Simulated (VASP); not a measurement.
# Sn2Ir (Fm-3m) in VASP: vibrations by perturbation theory with LDA

Aim: the vibrations by perturbation theory of Sn2Ir with LDA.

Program: VASP 6.6.1. These are calculated values, not measurements. Logs are shortened: lines on timing, memory, paths and dates and some standing lists are left out, and cuts for length are marked.

**1. The cell of the first run**

It takes space group Fm-3m (No. 225, cubic). Conventional cell: a = 6.276 Å, b = 6.276 Å, c = 6.276 Å, α = 90.00°, β = 90.00°, γ = 90.00°. Within 3.6 Å of Sn (site symmetry -43m) lie 4 Ir at 2.72 Å and 6 Sn at 3.14 Å. Ir (site symmetry m-3m) has 8 Sn at 2.72 Å within 3.6 Å.

**2. Vibrations by perturbation theory, LDA**

INCAR reads:

```
SYSTEM = Sn2Ir
PREC = Accurate ; ENCUT = 520
EDIFF = 1E-8 ; ISMEAR = -1
SIGMA = 0.15 ; LREAL = .FALSE.
LASPH = .TRUE. ; NELM = 80
ALGO = Fast ; ISIF = 2
LWAVE = .FALSE. ; LCHARG = .FALSE.
NBANDS = 26 ; IBRION = 8
NSW = 1
```

KPOINTS reads:

```
Automatic mesh
0
G
  12 12 12
  0 0 0
```

POSCAR reads:

```
Sn2Ir
1.0
    0.0000000000      3.1378697546      3.1378697546
    3.1378697546      0.0000000000      3.1378697546
    3.1378697546      3.1378697546      0.0000000000
Sn Ir
2 1
Direct
    0.2500000000      0.2500000000      0.2500000000
    0.7500000000      0.7500000000      0.7500000000
    0.0000000000      0.0000000000      0.0000000000
```

Potentials or basis: VASP PAW LDA potentials, release 64 (Sn_d, Ir).

Started as:

```bash
> cat potpaw_LDA.64/Sn_d/POTCAR potpaw_LDA.64/Ir/POTCAR > POTCAR
> mpirun -np 1 vasp_std > vasp.out
```

OUTCAR:

```text
SYSTEM = Sn2Ir
   PREC = Accurate
   ENCUT = 520
   EDIFF = 1E-8
   ISMEAR = -1
   LREAL = .FALSE.
   LASPH = .TRUE.
   NELM = 80
   ISIF = 2
   IBRION = 8
   NSW = 1

 ion  position               nearest neighbor table
   1  0.250  0.250  0.250-   3 2.72   3 2.72   3 2.72   3 2.72   2 3.14   2 3.14   2 3.14   2 3.14
                             2 3.14   2 3.14
   2  0.750  0.750  0.750-   3 2.72   3 2.72   3 2.72   3 2.72   1 3.14   1 3.14   1 3.14   1 3.14
                             1 3.14   1 3.14
   3  0.000  0.000  0.000-   2 2.72   2 2.72   2 2.72   1 2.72   2 2.72   1 2.72   1 2.72   1 2.72

  LATTYP: Found a face centered cubic cell.
 ALAT       =     6.2757395092

  Lattice vectors:

 A1 = (   0.0000000000,   3.1378697546,   3.1378697546)
 A2 = (   3.1378697546,   0.0000000000,   3.1378697546)
 A3 = (   3.1378697546,   3.1378697546,   0.0000000000)

Analysis of symmetry for initial positions (statically):
=====================================================================
 Subroutine PRICEL returns:
 Original cell was already a primitive cell.

 Routine SETGRP: Setting up the symmetry group for a
 face centered cubic supercell.

 Subroutine GETGRP returns: Found 48 space group operations
 (whereof 48 operations were pure point group operations)
 out of a pool of 48 trial point group operations.

The static configuration has the point symmetry O_h .

Analysis of symmetry for dynamics (positions and initial velocities):
=====================================================================
 Subroutine PRICEL returns:
 Original cell was already a primitive cell.

 Routine SETGRP: Setting up the symmetry group for a
 face centered cubic supercell.

 Subroutine GETGRP returns: Found 48 space group operations
 (whereof 48 operations were pure point group operations)
 out of a pool of 48 trial point group operations.

The dynamic configuration has the point symmetry O_h .

 Subroutine INISYM returns: Found 48 space group operations
 (whereof 48 operations are pure point group operations),
 and found     1 'primitive' translations

----------------------------------------------------------------------------------------

                                     Primitive cell

  volume of cell :      61.7924

  direct lattice vectors                    reciprocal lattice vectors
     0.000000000  3.137869755  3.137869755    -0.159343771  0.159343771  0.159343771
     3.137869755  0.000000000  3.137869755     0.159343771 -0.159343771  0.159343771
     3.137869755  3.137869755  0.000000000     0.159343771  0.159343771 -0.159343771

  length of vectors
     4.437617964  4.437617964  4.437617964     0.275991507  0.275991507  0.275991507

  position of ions in fractional coordinates (direct lattice)
     0.250000000  0.250000000  0.250000000
     0.750000000  0.750000000  0.750000000
     0.000000000  0.000000000  0.000000000

  ion indices of the primitive-cell ions
   primitive index   ion index
                 1           1
                 2           2
                 3           3

----------------------------------------------------------------------------------------

 KPOINTS: Automatic mesh

Automatic generation of k-mesh.
 Grid dimensions read from file:
 generate k-points for:   12   12   12

[... 88 lines left out ...]
   GGA     = CA    functional components
   LHFCALC =     F    Hartree Fock is set to
   AEXX    =    0.0000 exact exchange contribution
   IVDW    =     0    specifies the selected vdW correction
   LEPSILON=     F    determine dielectric tensor
   LRPA    =     F    only Hartree local field effects (RPA)
 non-spin polarized calculation
 RMM-DIIS sequential band-by-band and
  energy-cutoff  :      520.00
  volume of cell :       61.79
 maximum number of plane-waves:      1687
 NGX is ok and might be reduce to    36

--------------------------------------- Ionic step        1  -------------------------------------------

 number of electron      36.9999995 magnetization

 Free energy of the ion-electron system (eV)
  ---------------------------------------------------
  ext. energy  EPLUGINS =         0.00000000
  ---------------------------------------------------
  free energy    TOTEN  =       -20.28854313 eV

  energy without entropy =      -20.19661463  energy(sigma->0) =      -20.24257888

 E-fermi :   9.2403     XC(G=0): -11.7528

 val. band max:        9.2306517244   @ k =   0.2500   0.1667   0.0833
 cond. band min:       9.2560469977   @ k =  -0.2500   0.0833   0.0000
 fundamental gap:      0.0253952733
 Fermi energy:         9.2402785299

 k-point     1 :       0.0000    0.0000    0.0000
  band No.  band energies     occupation
      1     -12.2725      2.00000
      2     -12.2725      2.00000
      3     -12.1422      2.00000
      4     -12.1422      2.00000
      5     -12.1422      2.00000
      6     -11.9624      2.00000
[... 685 lines left out ...]
     25      17.4269      0.00000
     26      18.0741      0.00000

 [... further k-points ...]

------------------------ aborting loop because EDIFF is reached ----------------------------------------

  FORCE on cell =-STRESS in cart. coord.  units (eV):
  Direction    XX          YY          ZZ          XY          YZ          ZX
  --------------------------------------------------------------------------------------
  -------------------------------------------------------------------------------------
  Total        0.9234234      0.9234234      0.9234234     -0.0000000      0.0000000      0.0000000
  in kB       23.9428980     23.9428980     23.9428980     -0.0000000      0.0000000      0.0000000
  external PRESSURE =      23.9428980 kB  Pullay stress =       0.0000000 kB

 VOLUME and BASIS-vectors are now :
 -----------------------------------------------------------------------------
  energy-cutoff  :      520.00
  volume of cell :       61.79
      direct lattice vectors                 reciprocal lattice vectors
     0.000000000  3.137869755  3.137869755    -0.159343771  0.159343771  0.159343771
     3.137869755  0.000000000  3.137869755     0.159343771 -0.159343771  0.159343771
     3.137869755  3.137869755  0.000000000     0.159343771  0.159343771 -0.159343771

 POSITION                                       TOTAL-FORCE (eV/Angst)
 -----------------------------------------------------------------------------------
      1.56893      1.56893      1.56893         0.000000     -0.000000     -0.000000
      4.70680      4.70680      4.70680        -0.000000      0.000000      0.000000
      0.00000      0.00000      0.00000         0.000000     -0.000000      0.000000
 -----------------------------------------------------------------------------------
    total drift:                                0.000000      0.000000      0.000000

  FREE ENERGIE OF THE ION-ELECTRON SYSTEM (eV)
  ---------------------------------------------------
  free  energy   TOTEN  =       -20.2885431308 eV

  energy  without entropy=      -20.1966146268  energy(sigma->0) =      -20.24257888

[... ionic steps 2 to 9 ...]

--------------------------------------- Ionic step       10  -------------------------------------------

 Free energy of the ion-electron system (eV)
  ---------------------------------------------------
  ---------------------------------------------------
  free energy    TOTEN  =        -0.20337798 eV

  energy without entropy =       -0.20337798

------------------------ aborting loop because EDIFF is reached ----------------------------------------

 INTERNAL STRAIN TENSOR  FOR ION    3  DIRECTION 1   (eV/Angst):
 -----------------------------------------------------------------------------
    -0.00348  0.00000 -0.00000
    -0.00000  0.01459 -0.00000
    -0.00000 -0.00000  0.01459

 INTERNAL STRAIN TENSOR FOR ION    3 for displacements in x,y,z  (eV/Angst):
          X           Y           Z          XY          YZ          ZX
  --------------------------------------------------------------------------------
  x     0.00000     0.00000     0.00000     0.00000     0.00000     0.00000
  y     0.00000     0.00000     0.00000     0.00000     0.00000     0.00000
  z     0.00000     0.00000     0.00000     0.00000     0.00000     0.00000

 SECOND DERIVATIVES (NOT SYMMETRIZED)
 ------------------------------------
               1X          1Y          1Z          2X          2Y          2Z          3X          3Y          3Z
  1X    -7.751010    0.000000    0.000000    3.071974    0.000000    0.000000    4.679036    0.000000    0.000000
  1Y     0.000000   -7.751010    0.000000    0.000000    3.071974    0.000000    0.000000    4.679036    0.000000
  1Z     0.000000    0.000000   -7.751010    0.000000    0.000000    3.071974    0.000000    0.000000    4.679036
  2X     3.071974    0.000000    0.000000   -7.751010    0.000000    0.000000    4.679036    0.000000    0.000000
  2Y     0.000000    3.071974    0.000000    0.000000   -7.751010    0.000000    0.000000    4.679036    0.000000
  2Z     0.000000    0.000000    3.071974    0.000000    0.000000   -7.751010    0.000000    0.000000    4.679036
  3X     4.679564    0.000000    0.000000    4.679564    0.000000    0.000000   -9.359129    0.000000    0.000000
  3Y     0.000000    4.679564    0.000000    0.000000    4.679564    0.000000    0.000000   -9.359129    0.000000
  3Z     0.000000    0.000000    4.679564    0.000000    0.000000    4.679564    0.000000    0.000000   -9.359129

 Eigenvectors and eigenvalues of the dynamical matrix
 ----------------------------------------------------

   1 f  =    4.720419 THz    29.659269 2PiTHz  157.456239 cm-1    19.522077 meV
             X         Y         Z           dx          dy          dz
      1.568935  1.568935  1.568935    -0.017221    0.544692   -0.450571
      4.706805  4.706805  4.706805     0.017221   -0.544692    0.450571
      0.000000  0.000000  0.000000     0.000000    0.000000    0.000000
[... 43 lines left out ...]
   9 f/i=    0.000130 THz     0.000819 2PiTHz    0.004346 cm-1     0.000539 meV
             X         Y         Z           dx          dy          dz
      1.568935  1.568935  1.568935     0.499850    0.140528    0.081954
      4.706805  4.706805  4.706805     0.499850    0.140528    0.081954
      0.000000  0.000000  0.000000     0.636021    0.178811    0.104281

--------------------------------------------------------------------------------------------------------

 ELASTIC MODULI CONTR FROM IONIC RELAXATION (kBar)
 Direction    XX          YY          ZZ          XY          YZ          ZX
 --------------------------------------------------------------------------------
 XX          -0.0000      0.0000      0.0000      0.0000      0.0000     -0.0000
 YY           0.0000     -0.0000      0.0000     -0.0000     -0.0000      0.0000
 ZZ           0.0000      0.0000     -0.0000      0.0000      0.0000      0.0000
 XY           0.0000     -0.0000      0.0000   -329.9472      0.0000     -0.0000
 YZ           0.0000     -0.0000      0.0000      0.0000   -329.9472     -0.0000
 ZX          -0.0000      0.0000      0.0000     -0.0000     -0.0000   -329.9472
 --------------------------------------------------------------------------------
```

Run time: 37 min. Hardware: 1 thread of Intel Xeon 8259CL, shared host; peak memory 0.93 GiB.

Results:

```
Highest phonon frequency at Γ : 157 cm⁻¹
```

Phonon frequencies in cm⁻¹ (negative: imaginary):
```tsv
q point	frequencies
(0.000, 0.000, 0.000)	0 0 0 155 155 155 157 157 157
```

Caveat: the cell stands under pressure or tension, which shifts response properties; spin-orbit coupling is left out, which moves the levels of the heavy elements.
